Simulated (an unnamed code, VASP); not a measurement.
**K2Fe: VASP beside the unnamed code**

```
CELL_PARAMETERS angstrom
-2.02257 2.02257 4.96162
2.02257 -2.02257 4.96162
2.02257 2.02257 -4.96162
ATOMIC_POSITIONS crystal
K 0.66500 0.66500 0.00000
K 0.33500 0.33500 0.00000
Fe 0.00000 0.00000 0.00000
```

Alike in both runs: task single point; functional PBE; k mesh 6 × 6 × 6; occupations gaussian, width 0.1 eV; collinear spin.

|  | VASP | unnamed code |
| --- | --- | --- |
| version | VASP 6.6.1 | unnamed code |
| potentials or method | VASP PAW PBE potentials, release 64 (K_sv, Fe) | scalar-relativistic, plane waves, PAW |
| plane-wave cutoff (eV) | 520 | 420 |
| valence electrons in the cell | 26 | 34 |

|  | VASP | unnamed code | unnamed code less VASP |
| --- | --- | --- | --- |
| gap on the k mesh at the Fermi level (eV) | none | none | - |
| pressure (GPa) | 7.0 | 6.9 | -0.03 |
| traceless stress, the component that is largest in VASP (GPa) | 1.78 | 1.81 | +0.033 |
| rms of the force components (eV/Å) | 0.155 | 0.152 | -0.0034 |
| net moment per atom (μB) | 0.87 | 0.87 | +0.002 |
| size of the moment on the site where the two differ most (μB) | 2.90 | 2.99 | +0.093 |

Site moments also hang on the region over which each program counts them. Atom by atom the forces differ by 0.003 eV/Å (rms over components). A gap of «none» marks a metal or a gap that the smearing closes. The functional is the same, so the differences come from potentials, cutoffs and numerics. VASP's potentials hold 26 valence electrons a cell and the unnamed code's 34, so a difference there can come from the potentials and not from the codes.

The k mesh is coarse, so the values compare programs but aren't converged.

Run times:

- unnamed code: 10 s of wall time on 1 thread of an Arm Neoverse V2, started by `dft run input.yaml --threads 1 --pin off --max-ram 2560MiB --backend cpu --events-out ev --progress --plain --runs-dir out`.

Each run was timed once on a shared host, so it is rough. A time includes anything else that the run computed. The unnamed code was a development build.
